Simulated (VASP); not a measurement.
A run of VASP 6.6.1 is set up as follows.

Contents of INCAR:

```
PREC     = Accurate       # precision mode
ENCUT    = 520            # plane-wave cutoff, eV
EDIFF    = 1E-6           # SCF threshold, eV
ISMEAR   = 0              # smearing method
SIGMA    = 0.15           # smearing width, eV
LREAL    = F              # projectors in reciprocal space
LASPH    = T              # aspherical terms in the spheres
NELM     = 60             # most SCF steps
ALGO     = Normal         # electronic algorithm
ISIF     = 2              # what is computed and relaxed
LWAVE    = F              # write WAVECAR
LCHARG   = T              # write CHGCAR
GGA      = PE             # functional
LELF     = T              # ELF
LVHAR    = T            
NBANDS   = 37             # bands
```

The input KPOINTS:

```
Automatic mesh
0
Gamma
  15 15 4
```

POSCAR

```
TiB2
1.0
   -1.5160209380     -2.6258252899      0.0000000000
    1.5160209380     -2.6258252899      0.0000000000
   -0.1516020938     -0.2625825290     12.4702647790
Ti B
3 6
Direct
   -0.0710830794      0.0000000000      0.7108307936
   -0.0193853544      0.0000000000      0.1938535441
   -0.0452342169      0.0000000000      0.4523421689
    0.6602057435      0.6666666667      0.0646092318
    0.6343568810      0.6666666667      0.3230978565
    0.6085080185      0.6666666667      0.5815864813
    0.3268724102      0.3333333333      0.0646092318
    0.3010235477      0.3333333333      0.3230978565
    0.2751746852      0.3333333333      0.5815864813
```

Potentials or basis: VASP PAW PBE potentials, release 64 (Ti_sv, B).

Launch:

```sh
$ cat potpaw_PBE.64/Ti_sv/POTCAR potpaw_PBE.64/B/POTCAR > POTCAR
$ mpirun -np 1 vasp_std > vasp.out
```

Q: What does it give for the largest force?

A: 1.139 eV/Å.

Q: What does it give for the pressure?

A: -3.4 GPa.

Stress tensor (GPa, compression positive):
```
-2.25  0.01  0.03
 0.01 -2.24  0.06
 0.03  0.06 -5.77
```

Caveat: the cell differs from its parent crystal (the part above a cut slid along it); the cell stands under tension; forces of over 1 eV/Å act on the atoms, so gaps and moduli don't describe the material at rest.

The PBE single point behind this (9 atoms in its input) took 13 min of wall time on one MPI rank of AMD EPYC 9R45 (Zen 5). The host was shared, so the time is rough.
